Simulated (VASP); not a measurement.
Input of a VASP 6.6.1 run:

The input INCAR:

```
ALGO = Normal
EDIFF = 1E-6
ENCUT = 520
GGA = PS
GGA_COMPAT = F
ISIF = 2
ISMEAR = -1
ISYM = 0
LASPH = T
LCHARG = F
LREAL = Auto
LWAVE = F
NBANDS = 170
NELECT = 262.0
NELM = 120
PREC = Accurate
SIGMA = 0.05
```

The input KPOINTS:

```
Automatic mesh
0
Gamma
  1 1 1
  0.25 0.25 0.25
```

POSCAR

```
NaC64
1.0
    7.1076060000      0.0000000000      0.0000000000
    0.0000000000      7.1076060000      0.0000000000
    0.0000000000      0.0000000000      7.1076060000
C Na
64 1
Direct
    0.9999400000      0.9991410000      0.9998040000
    0.9979680000      0.9971680000      0.5001620000
    0.9979680000      0.4994890000      0.9978340000
    0.9962280000      0.5004390000      0.5011120000
    0.5002940000      0.9971640000      0.9978340000
    0.5012400000      0.9954290000      0.5011100000
    0.5012360000      0.5004340000      0.9961000000
    0.5153200000      0.5145050000      0.5151740000
    0.1252160000      0.1244220000      0.1250840000
    0.1187990000      0.1180120000      0.6316310000
    0.1187990000      0.6309740000      0.1186700000
    0.1254950000      0.6242090000      0.6248710000
    0.6317620000      0.1180090000      0.1186650000
    0.6250020000      0.1246990000      0.6248720000
    0.6249970000      0.6242030000      0.1253640000
    0.6320220000      0.6312290000      0.6318900000
    0.2484700000      0.2476640000      0.9960800000
    0.2353000000      0.2344810000      0.5138740000
    0.2495440000      0.7511510000      0.9978960000
    0.2486810000      0.7530940000      0.5011740000
    0.7519530000      0.2487400000      0.9978930000
    0.7538920000      0.2478750000      0.5011750000
    0.7499180000      0.7491190000      0.9999550000
    0.7521800000      0.7513860000      0.5003540000
    0.3748140000      0.3740210000      0.1081380000
    0.3756370000      0.3748370000      0.6422990000
    0.3752310000      0.8743750000      0.1229970000
    0.3752820000      0.8745630000      0.6271950000
    0.8751650000      0.3744300000      0.1229950000
    0.8753590000      0.3744860000      0.6271960000
    0.8752170000      0.8744320000      0.1252330000
    0.8752980000      0.8745070000      0.6251180000
    0.2484650000      0.9953990000      0.2483350000
    0.2495520000      0.9972300000      0.7518130000
    0.2353060000      0.5132280000      0.2351820000
    0.2486760000      0.5005030000      0.7537640000
    0.7519480000      0.9972290000      0.2494170000
    0.7499220000      0.9992820000      0.7497920000
    0.7538960000      0.5005000000      0.2485520000
    0.7521860000      0.4996760000      0.7520550000
    0.3748090000      0.1074570000      0.3746880000
    0.3752260000      0.1223370000      0.8750350000
    0.3756180000      0.6416190000      0.3754880000
    0.3752750000      0.6265340000      0.8752260000
    0.8751720000      0.1223340000      0.3750990000
    0.8752210000      0.1245780000      0.8750820000
    0.8753510000      0.6265380000      0.3751450000
    0.8752980000      0.6244610000      0.8751670000
    0.9962050000      0.2476650000      0.2483380000
    0.9980360000      0.2487440000      0.7518140000
    0.9980220000      0.7511530000      0.2494140000
    0.0000830000      0.7491240000      0.7497900000
    0.5140220000      0.2345240000      0.2351680000
    0.5013020000      0.2478790000      0.7537670000
    0.5013000000      0.7530900000      0.2485510000
    0.5004820000      0.7513800000      0.7520560000
    0.1082550000      0.3740260000      0.3746730000
    0.1231330000      0.3744340000      0.8750360000
    0.1231260000      0.8743760000      0.3750960000
    0.1253700000      0.8744310000      0.8750830000
    0.6424170000      0.3748300000      0.3755010000
    0.6273290000      0.3744840000      0.8752250000
    0.6273280000      0.8745560000      0.3751440000
    0.6252500000      0.8745040000      0.8751660000
    0.3755420000      0.3747340000      0.3754480000
```

Potentials or basis: VASP PAW PBE potentials, release 64 (C, Na_pv).

Run with:

```sh
$ cat potpaw_PBE.64/C/POTCAR potpaw_PBE.64/Na_pv/POTCAR > POTCAR
$ mpirun -np 1 vasp_std > vasp.out
```

Q: Predict the largest force.

A: 0.176 eV/Å.

Forces on the atoms (eV/Å):
```
C    0.068  0.077  0.069
C    0.067  0.070  0.114
C    0.071  0.109  0.073
C    0.088  0.062  0.062
C    0.112  0.072  0.067
C    0.064  0.090  0.064
C    0.065  0.062  0.088
C   -0.018 -0.009 -0.015
C   -0.056 -0.056 -0.054
C   -0.093 -0.098 -0.112
C   -0.090 -0.122 -0.089
C   -0.069 -0.067 -0.065
C   -0.112 -0.095 -0.092
C   -0.070 -0.066 -0.065
C   -0.065 -0.066 -0.068
C   -0.010 -0.012 -0.010
C    0.059  0.063  0.006
C   -0.042 -0.038  0.161
C    0.089  0.077  0.065
C    0.065  0.056  0.100
C    0.076  0.092  0.064
C    0.057  0.074  0.102
C    0.072  0.070  0.073
C    0.056  0.059  0.059
C    0.006  0.008 -0.099
C   -0.078 -0.076  0.000
C   -0.082 -0.046 -0.066
C   -0.079 -0.078 -0.067
C   -0.044 -0.081 -0.064
C   -0.079 -0.079 -0.067
C   -0.076 -0.077 -0.093
C   -0.063 -0.064 -0.082
C    0.062  0.005  0.061
C    0.092  0.061  0.080
C   -0.039  0.160 -0.041
C    0.071  0.104  0.054
C    0.079  0.061  0.091
C    0.071  0.080  0.068
C    0.053  0.106  0.068
C    0.054  0.062  0.052
C    0.008 -0.102  0.008
C   -0.082 -0.066 -0.041
C   -0.075  0.002 -0.073
C   -0.078 -0.065 -0.077
C   -0.046 -0.066 -0.080
C   -0.068 -0.099 -0.068
C   -0.079 -0.066 -0.076
C   -0.056 -0.089 -0.055
C    0.007  0.062  0.058
C    0.064  0.092  0.076
C    0.066  0.078  0.088
C    0.074  0.069  0.070
C    0.158 -0.045 -0.039
C    0.105  0.074  0.054
C    0.102  0.057  0.065
C    0.061  0.060  0.052
C   -0.100  0.006  0.008
C   -0.066 -0.082 -0.044
C   -0.065 -0.046 -0.082
C   -0.092 -0.077 -0.076
C    0.001 -0.074 -0.079
C   -0.068 -0.079 -0.077
C   -0.068 -0.076 -0.076
C   -0.081 -0.066 -0.063
Na   0.042  0.046  0.035
```

Caveat: the cell carries a net charge on a neutralising background, which shifts energy and pressure; the PAW data sets were made with another functional, which shifts forces and pressure a little.

Timing: the PBEsol single point behind this (65 atoms in its input) took 7.6 min on one MPI rank of Intel Xeon 8481C. The host was shared, so the time is rough.
